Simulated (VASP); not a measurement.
# Cu (P-1) in VASP: a series of runs, part 2 of 3

VASP 6.6.1.

### Step 3. Relaxation of cell and atoms, PBEsol, target pressure 10 GPa, at which the enthalpy is minimised

The input, INCAR:

```
  ALGO = Fast
  EDIFF = 1E-7
  EDIFFG = -0.01
  ENCUT = 600
  GGA = PS
  IBRION = 2
  ISIF = 3
  ISMEAR = -1
  LASPH = T
  LCHARG = F
  LREAL = F
  LWAVE = F
  NELM = 80
  NSW = 60
  PREC = Accurate
  PSTRESS = 100.0
  SIGMA = 0.05
```

The input, KPOINTS:

```
k-points
0
Gamma
  13 12 13
```

The input, POSCAR:

```
Cu
1.0
   -0.0044255800      1.7884307700      1.8385346600
    1.8229069400     -0.0174867600      1.8515958300
    1.7828182100      1.7614032200      0.0226019700
Cu
1
Direct
    0.0000000000      0.0000000000      0.0000000000
```

Potentials or basis: VASP PAW PBE potentials, release 64 (Cu).

Started as:

```bash
$ cat potpaw_PBE.64/Cu/POTCAR > POTCAR
$ mpirun -np 1 vasp_std > vasp.out
```

OUTCAR:

```text
EDIFF = 1E-7
   EDIFFG = -0.01
   ENCUT = 600
   GGA = PS
   IBRION = 2
   ISIF = 3
   ISMEAR = -1
   LASPH = T
   LREAL = F
   NELM = 80
   NSW = 60
   PREC = Accurate
   PSTRESS = 100.0

 ion  position               nearest neighbor table
   1  0.000  0.000  0.000-

  LATTYP: Found a triclinic cell.
 ALAT       =     2.5480546281
 B/A-ratio  =     1.0082882629
 C/A-ratio  =     0.9836094730
 COS(alpha) =     0.0119811773
 COS(beta)  =     0.4850611349
 COS(gamma) =     0.5027164128

  Lattice vectors:

 A1 = (  -1.7872437900,   0.0270275500,   1.8159326900)
 A2 = (  -1.8273325200,   1.8059175300,  -0.0130611700)
 A3 = (  -1.7828182100,  -1.7614032200,  -0.0226019700)

Analysis of symmetry for initial positions (statically):
=====================================================================
 Subroutine PRICEL returns:
 Original cell was already a primitive cell.

 Routine SETGRP: Setting up the symmetry group for a
 triclinic supercell.

 Subroutine GETGRP returns: Found  2 space group operations
 (whereof  2 operations were pure point group operations)
 out of a pool of  2 trial point group operations.

The static configuration has the point symmetry S_2 .

Analysis of symmetry for dynamics (positions and initial velocities):
=====================================================================
 Subroutine PRICEL returns:
 Original cell was already a primitive cell.

 Routine SETGRP: Setting up the symmetry group for a
 triclinic supercell.

 Subroutine GETGRP returns: Found  2 space group operations
 (whereof  2 operations were pure point group operations)
 out of a pool of  2 trial point group operations.

The dynamic configuration has the point symmetry S_2 .

[... 136 lines left out ...]

 number of electron      11.0000004 magnetization

 Free energy of the ion-electron system (eV)
  ---------------------------------------------------
  ext. energy  EPLUGINS =         0.00000000
  ---------------------------------------------------
  free energy    TOTEN  =        -4.30254958 eV

  energy without entropy =       -4.30095152  energy(sigma->0) =       -4.30175055

------------------------ aborting loop because EDIFF is reached ----------------------------------------

  FORCE on cell =-STRESS in cart. coord.  units (eV):
  Direction    XX          YY          ZZ          XY          YZ          ZX
  --------------------------------------------------------------------------------------
  -------------------------------------------------------------------------------------
  Total       -0.3216904     -0.2976248     -0.4283985      0.1507945     -0.0693786     -0.0653217
  in kB      -43.6595819    -40.3934120    -58.1419177     20.4657092     -9.4160099     -8.8654169
  external PRESSURE =    -147.3983038 kB  Pullay stress =     100.0000000 kB
[... 94 lines left out ...]
  energy  without entropy=       -4.2921840364  energy(sigma->0) =       -4.29287172

  enthalpy is  TOTEN    =        -3.6221562419 eV   P V=        0.6714031534

[... ionic steps 4 to 11 ...]

--------------------------------------- Ionic step       12  -------------------------------------------

 number of electron      10.9999996 magnetization

------------------------ aborting loop because EDIFF is reached ----------------------------------------
[... 69 lines left out ...]
--------------------------------------- Ionic step       14  -------------------------------------------

 number of electron      10.9999996 magnetization

 Free energy of the ion-electron system (eV)
  ---------------------------------------------------
  ext. energy  EPLUGINS =         0.00000000
  ---------------------------------------------------
  free energy    TOTEN  =        -4.29666309 eV

  energy without entropy =       -4.29533541  energy(sigma->0) =       -4.29599925

 E-fermi :   8.6189     XC(G=0): -13.4521

 val. band max:        8.6176703250   @ k =   0.4615   0.0000   0.2308
 cond. band min:       8.6192834151   @ k =   0.2308   0.0000   0.4615
 fundamental gap:      0.0016130901
 Fermi energy:         8.6189332262

 k-point     1 :       0.0000    0.0000    0.0000
  band No.  band energies     occupation
      1      -1.5230      2.00000
      2       5.2386      2.00000
      3       5.2772      2.00000
      4       5.2811      2.00000
      5       6.2180      2.00000
      6       6.2330      2.00000
      7      31.8927      0.00000
      8      35.0005      0.00000
      9      35.3509      0.00000
[... 265 lines left out ...]
 k-point    24 :       0.2308    0.1667    0.0000
  band No.  band energies     occupation
      1       0.5225      2.00000
      2       4.6969      2.00000
      3       5.6128      2.00000
      4       5.7570      2.00000
      5       5.9222      2.00000
      6       6.4470      2.00000
      7      26.3927      0.00000
      8      28.6086      0.00000
      9      29.7981      0.00000

 [... further k-points ...]

------------------------ aborting loop because EDIFF is reached ----------------------------------------

  FORCE on cell =-STRESS in cart. coord.  units (eV):
  Direction    XX          YY          ZZ          XY          YZ          ZX
  --------------------------------------------------------------------------------------
  -------------------------------------------------------------------------------------
  Total        0.6715693      0.6745314      0.6792571      0.0061333      0.0021445      0.0042850
  in kB       99.8553410    100.2957748    100.9984376      0.9119542      0.3188627      0.6371318
  external PRESSURE =       0.3831845 kB  Pullay stress =     100.0000000 kB
[... 20 lines left out ...]
  energy  without entropy=       -4.2953354086  energy(sigma->0) =       -4.29599925

  enthalpy is  TOTEN    =        -3.6241209384 eV   P V=        0.6725421495

 reached required accuracy - stopping structural energy minimisation
```

It took 8 min on 1 thread of Intel Xeon 6975P-C (Granite Rapids), shared host; peak memory 0.32 GiB.

What came out:

| Property | Result |
| --- | --- |
| Free energy | -4.2967 eV |
| Relaxed volume | 10.78 Å³/atom |
| Relaxed cell | a = 2.472 Å, b = 2.488 Å, c = 2.474 Å, α = 60.04°, β = 60.02°, γ = 60.11° |
| Space group after relaxing (to 0.1 Å) | Fm-3m (No. 225) |
| Energy change on relaxing (the run minimises the enthalpy) | +5.9 meV/atom |
| Ionic steps | 14 |
| Pressure after relaxing | 10.0 GPa |
| Band gap on the k mesh | zero (an odd number of electrons rules out a gap without spin polarisation) |

The path:
| step | energy change (eV) | largest force (eV/Å) | pressure (GPa) | volume (Å³) |
| --- | --- | --- | --- | --- |
| 1 | 0.0000 | 0.0000 | -4.74 | 11.81 |
| 2 | 0.0901 | 0.0000 | 27.73 | 10.04 |
| 3 | 0.0090 | 0.0000 | 10.51 | 10.76 |
| 4 | 0.0077 | 0.0000 | 9.94 | 10.78 |
| 5 | 0.0060 | 0.0000 | 9.84 | 10.78 |
| 6 | 0.0059 | 0.0000 | 9.93 | 10.78 |
| 7 | 0.0058 | 0.0000 | 9.79 | 10.78 |
| 8 | 0.0070 | 0.0000 | 10.42 | 10.76 |
| 9 | 0.0074 | 0.0000 | 10.32 | 10.75 |
| 10 | 0.0083 | 0.0000 | 10.79 | 10.74 |
| 11 | 0.0079 | 0.0000 | 10.66 | 10.74 |
| 12 | 0.0068 | 0.0000 | 10.12 | 10.76 |
| 13 | 0.0065 | 0.0000 | 10.16 | 10.77 |
| 14 | 0.0059 | 0.0000 | 10.04 | 10.78 |

Final structure:
```
CELL_PARAMETERS angstrom
0.00123 1.74683 1.74974
1.76079 -0.00751 1.75843
1.75161 1.74659 0.00177
ATOMIC_POSITIONS crystal
Cu 0.00000 0.00000 0.00000
```

Levels at points of the mesh, in eV from the Fermi level:
| k point | band 4 | band 5 | band 6 | band 7 | band 8 | band 9 |
| --- | --- | --- | --- | --- | --- | --- |
| (0.00, 0.00, 0.00) | -3.34 | -2.40 | -2.39 | 23.27 | 26.38 | 26.73 |
| (0.00, 0.50, 0.00) | -1.75 | -1.74 | -1.41 | 4.09 | 21.84 | 23.60 |

Caveat: the cell is relaxed towards a set pressure, so the run minimises the enthalpy, not the energy; the PAW data sets were made with another functional, which shifts forces and pressure a little.

### Step 4. Relaxation of cell and atoms, PBEsol, target pressure 20 GPa, at which the enthalpy is minimised

The input, INCAR:

```
SYSTEM = Cu
ALGO = Fast
EDIFF = 1E-6
EDIFFG = -0.01
ENCUT = 600
GGA = PS
IBRION = 2
ISIF = 3
ISMEAR = -1
LASPH = .TRUE.
LCHARG = .FALSE.
LREAL = .FALSE.
LWAVE = .FALSE.
NELM = 80
NSW = 60
PREC = Accurate
PSTRESS = 200.0
SIGMA = 0.05
```

The input, KPOINTS:

```
k-points
0
G
  13 12 13
  0 0 0
```

POSCAR is that of step 3.

Potentials or basis: VASP PAW PBE potentials, release 64 (Cu).

Started as:

```bash
$ cat potpaw_PBE.64/Cu/POTCAR > POTCAR
$ mpirun -np 1 vasp_std > vasp.out
```

OUTCAR:

```text
SYSTEM = Cu
   EDIFF = 1E-6
   EDIFFG = -0.01
   ENCUT = 600
   GGA = PS
   IBRION = 2
   ISIF = 3
   ISMEAR = -1
   LASPH = .TRUE.
   LREAL = .FALSE.
   NELM = 80
   NSW = 60
   PREC = Accurate
   PSTRESS = 200.0

 ion  position               nearest neighbor table
   1  0.000  0.000  0.000-

  LATTYP: Found a triclinic cell.
 ALAT       =     2.5480546281
 B/A-ratio  =     1.0082882629
 C/A-ratio  =     0.9836094730
 COS(alpha) =     0.0119811773
 COS(beta)  =     0.4850611349
 COS(gamma) =     0.5027164128

  Lattice vectors:

 A1 = (  -1.7872437900,   0.0270275500,   1.8159326900)
 A2 = (  -1.8273325200,   1.8059175300,  -0.0130611700)
 A3 = (  -1.7828182100,  -1.7614032200,  -0.0226019700)

Analysis of symmetry for initial positions (statically):
=====================================================================
 Subroutine PRICEL returns:
 Original cell was already a primitive cell.

 Routine SETGRP: Setting up the symmetry group for a
 triclinic supercell.

 Subroutine GETGRP returns: Found  2 space group operations
 (whereof  2 operations were pure point group operations)
 out of a pool of  2 trial point group operations.

[... 170 lines left out ...]
  in kB      -48.8300815    -45.5530149    -63.3088860     20.4605695     -9.4236724     -8.8712157
  external PRESSURE =    -252.5639941 kB  Pullay stress =     200.0000000 kB
[... 24 lines left out ...]
--------------------------------------- Ionic step        2  -------------------------------------------

 number of electron      11.0000000 magnetization

 E-fermi :  11.5796     XC(G=0): -14.6480

 val. band max:       11.5690533493   @ k =   0.0769   0.5000   0.2308
 cond. band min:      11.6015738722   @ k =   0.4615   0.2500   0.0000
 fundamental gap:      0.0325205229
 Fermi energy:        11.5796272248

 k-point     1 :       0.0000    0.0000    0.0000
  band No.  band energies     occupation
      1      -0.3023      2.00000
      2       7.3058      2.00000
      3       7.4181      2.00000
      4       7.4942      2.00000
      5       8.6262      2.00000
      6       8.7638      2.00000
      7      36.2136      0.00000
      8      40.6968      0.00000
      9      41.3487      0.00000
[... 345 lines left out ...]
  energy  without entropy=       -4.2551390825  energy(sigma->0) =       -4.25580595

  enthalpy is  TOTEN    =        -2.9636136043 eV   P V=        1.2928592116

[... ionic steps 4 to 27 ...]

--------------------------------------- Ionic step       28  -------------------------------------------

 number of electron      11.0000000 magnetization

------------------------ aborting loop because EDIFF is reached ----------------------------------------
[... 69 lines left out ...]
--------------------------------------- Ionic step       30  -------------------------------------------

 number of electron      10.9999999 magnetization

 Free energy of the ion-electron system (eV)
  ---------------------------------------------------
  ext. energy  EPLUGINS =         0.00000000
  ---------------------------------------------------
  free energy    TOTEN  =        -4.25522563 eV

  energy without entropy =       -4.25395578  energy(sigma->0) =       -4.25459070

 E-fermi :   9.2257     XC(G=0): -13.7116

 val. band max:        9.1586686205   @ k =  -0.1538   0.3333   0.2308
 cond. band min:       9.2295832085   @ k =   0.2308   0.5000   0.0769
 fundamental gap:      0.0709145881
 Fermi energy:         9.2257415066

 k-point     1 :       0.0000    0.0000    0.0000
  band No.  band energies     occupation
      1      -1.2821      2.00000
      2       5.6809      2.00000
      3       5.7198      2.00000
      4       5.7275      2.00000
      5       6.7219      2.00000
      6       6.7470      2.00000
      7      32.8214      0.00000
      8      36.2913      0.00000
      9      36.5964      0.00000
[... 308 lines left out ...]
  energy  without entropy=       -4.2539557753  energy(sigma->0) =       -4.25459070

  enthalpy is  TOTEN    =        -2.9662742274 eV   P V=        1.2889514051

 reached required accuracy - stopping structural energy minimisation
```

CONTCAR:

```text
Cu
   1.00000000000000
     0.0029254483114607    1.7208297251199023    1.7283671858853922
     1.7355031188097019   -0.0053908810216090    1.7366857327718914
     1.7275218640615411    1.7213846012957690    0.0026512451736759
  Cu
     1
Direct
     0.0000000000000000    0.0000000000000000    0.0000000000000000

  0.00000000E+00  0.00000000E+00  0.00000000E+00
```

Run time: 9.8 min. Hardware: 1 thread of Intel Xeon 6975P-C (Granite Rapids), shared host; peak memory 0.34 GiB.

Results:

```
Free energy                                                : -4.2552 eV
Relaxed volume                                             : 10.33 Å³/atom
Relaxed cell                                               : a = 2.439 Å, b = 2.455 Å, c = 2.439 Å, α = 60.00°, β = 60.02°, γ = 59.96°
Space group after relaxing (to 0.1 Å)                      : Fm-3m (No. 225)
Energy change on relaxing (the run minimises the enthalpy) : +47.3 meV/atom
Ionic steps                                                : 30
Pressure after relaxing                                    : 20.0 GPa
Band gap on the k mesh                                     : zero (an odd number of electrons rules out a gap without spin polarisation)
```

Step by step:
| step | energy change (eV) | largest force (eV/Å) | pressure (GPa) | volume (Å³) |
| --- | --- | --- | --- | --- |
| 1 | 0.0000 | 0.0000 | -5.26 | 11.81 |
| 2 | 0.4354 | 0.0000 | 74.59 | 8.90 |
| 3 | 0.0461 | 0.0000 | 19.21 | 10.36 |
| 4 | 0.0500 | 0.0000 | 21.08 | 10.32 |
| 5 | 0.0485 | 0.0000 | 20.03 | 10.32 |
| 6 | 0.0485 | 0.0000 | 19.64 | 10.32 |
| 7 | 0.0488 | 0.0000 | 20.83 | 10.32 |
| 8 | 0.0486 | 0.0000 | 19.76 | 10.32 |
| 9 | 0.0485 | 0.0000 | 20.06 | 10.32 |
| 10 | 0.0477 | 0.0000 | 19.13 | 10.32 |
| 11 | 0.0473 | 0.0000 | 21.29 | 10.33 |
| 12 | 0.0466 | 0.0000 | 18.53 | 10.33 |
| 13 | 0.0473 | 0.0000 | 19.92 | 10.33 |
| 14 | 0.0473 | 0.0000 | 19.84 | 10.33 |
| 15 | 0.0474 | 0.0000 | 20.34 | 10.33 |
| 16 | 0.0474 | 0.0000 | 19.67 | 10.32 |
| 17 | 0.0476 | 0.0000 | 19.69 | 10.32 |
| 18 | 0.0480 | 0.0000 | 19.65 | 10.32 |
| 19 | 0.0487 | 0.0000 | 20.28 | 10.31 |
| 20 | 0.0483 | 0.0000 | 20.24 | 10.32 |
| 21 | 0.0481 | 0.0000 | 20.27 | 10.32 |
| 22 | 0.0481 | 0.0000 | 19.57 | 10.32 |
| 23 | 0.0481 | 0.0000 | 20.42 | 10.32 |
| 24 | 0.0481 | 0.0000 | 19.92 | 10.32 |
| 25 | 0.0481 | 0.0000 | 20.09 | 10.32 |
| 26 | 0.0481 | 0.0000 | 20.07 | 10.32 |
| 27 | 0.0481 | 0.0000 | 20.11 | 10.32 |
| 28 | 0.0481 | 0.0000 | 20.13 | 10.32 |
| 29 | 0.0479 | 0.0000 | 20.26 | 10.32 |
| 30 | 0.0473 | 0.0000 | 20.01 | 10.33 |

Final structure:
```cif
data_structure
_symmetry_space_group_name_H-M 'P 1'
_symmetry_Int_Tables_number 1
_cell_length_a 2.4390
_cell_length_b 2.4552
_cell_length_c 2.4388
_cell_angle_alpha 60.004
_cell_angle_beta 60.024
_cell_angle_gamma 59.963
_cell_volume 10.33
loop_
_atom_site_label
_atom_site_type_symbol
_atom_site_fract_x
_atom_site_fract_y
_atom_site_fract_z
_atom_site_occupancy
Cu1 Cu 0.00000 0.00000 0.00000 1
```

Caveat: the cell is relaxed towards a set pressure, so the run minimises the enthalpy, not the energy; the PAW data sets were made with another functional, which shifts forces and pressure a little.

### Step 5. Relaxation of cell and atoms, PBEsol, target pressure 30 GPa, at which the enthalpy is minimised

The input, INCAR:

```
ALGO = Fast
EDIFF = 1E-6
EDIFFG = -0.01
ENCUT = 600
GGA = PS
IBRION = 2
ISIF = 3
ISMEAR = -1
LASPH = T
LCHARG = F
LREAL = F
LWAVE = F
NELM = 60
NSW = 60
PREC = Accurate
PSTRESS = 300.0
SIGMA = 0.05
```

The input, KPOINTS:

```
k-points
0
Gamma
  13 12 13
```

POSCAR is that of step 4.

Started as:

```bash
$ cat potpaw_PBE.64/Cu/POTCAR > POTCAR
$ mpirun -np 1 vasp_std > vasp.out
```

It took 9.5 min on 1 thread of Intel Xeon 6975P-C (Granite Rapids), shared host; peak memory 0.33 GiB.

It converged, with:

```yaml
Free_energy: -4.2010 eV
Relaxed_volume: 9.97 Å³/atom
Relaxed_cell: a = 2.411 Å, b = 2.425 Å, c = 2.412 Å, α = 60.01°, β = 59.98°, γ = 60.04°
Space_group_after_relaxing_to_0.1_Å: Fm-3m (No. 225)
Energy_change_on_relaxing_the_run_minimises_the_enthalpy: +101.6 meV/atom
Ionic_steps: 22
Pressure_after_relaxing: 30.0 GPa
Band_gap_on_the_k_mesh: zero (an odd number of electrons rules out a gap without spin polarisation)
```

The path:
| step | energy change (eV) | largest force (eV/Å) | pressure (GPa) | volume (Å³) |
| --- | --- | --- | --- | --- |
| 1 | 0.0000 | 0.0000 | -5.26 | 11.81 |
| 2 | 1.1084 | 0.0000 | 148.62 | 7.90 |
| 3 | 0.0894 | 0.0000 | 26.81 | 10.06 |
| 4 | 0.1038 | 0.0000 | 29.98 | 9.98 |
| 5 | 0.1103 | 0.0000 | 30.48 | 9.94 |
| 6 | 0.1086 | 0.0000 | 30.54 | 9.94 |
| 7 | 0.1086 | 0.0000 | 30.96 | 9.94 |
| 8 | 0.1088 | 0.0000 | 31.14 | 9.94 |
| 9 | 0.1087 | 0.0000 | 31.23 | 9.94 |
| 10 | 0.0902 | 0.0000 | 27.68 | 10.04 |
| 11 | 0.1011 | 0.0000 | 29.55 | 9.98 |
| 12 | 0.1018 | 0.0000 | 30.46 | 9.97 |
| 13 | 0.1022 | 0.0000 | 29.55 | 9.97 |
| 14 | 0.1030 | 0.0000 | 29.71 | 9.97 |
| 15 | 0.1027 | 0.0000 | 30.16 | 9.97 |
| 16 | 0.1025 | 0.0000 | 30.15 | 9.97 |
| 17 | 0.1026 | 0.0000 | 29.50 | 9.97 |
| 18 | 0.1026 | 0.0000 | 30.07 | 9.97 |
| 19 | 0.1017 | 0.0000 | 30.19 | 9.97 |
| 20 | 0.1007 | 0.0000 | 28.86 | 9.98 |
| 21 | 0.1014 | 0.0000 | 29.34 | 9.97 |
| 22 | 0.1016 | 0.0000 | 29.99 | 9.97 |

Final structure:
```xyz
1
Lattice="0.0020 1.7036 1.7067 1.7150 -0.0054 1.7142 1.7071 1.7033 0.0025" Properties=species:S:1:pos:R:3 pbc="T T T"
Cu    0.0000    0.0000    0.0000
```

Levels at points of the mesh, in eV from the Fermi level:
| k point | band 3 | band 4 | band 5 | band 6 | band 7 | band 8 |
| --- | --- | --- | --- | --- | --- | --- |
| (0.00, 0.00, 0.00) | -3.65 | -3.65 | -2.59 | -2.57 | 23.85 | 27.61 |
| (0.00, 0.50, 0.00) | -3.70 | -1.85 | -1.84 | -1.68 | 4.53 | 22.36 |

Caveat: the cell is relaxed towards a set pressure, so the run minimises the enthalpy, not the energy; the volume moved by over 15 % at a fixed basis, so the end points are rough; the PAW data sets were made with another functional, which shifts forces and pressure a little.

[end of part 2 of 3]

The gap in the log of VASP goes by the Fermi energy; the results here count the filled bands.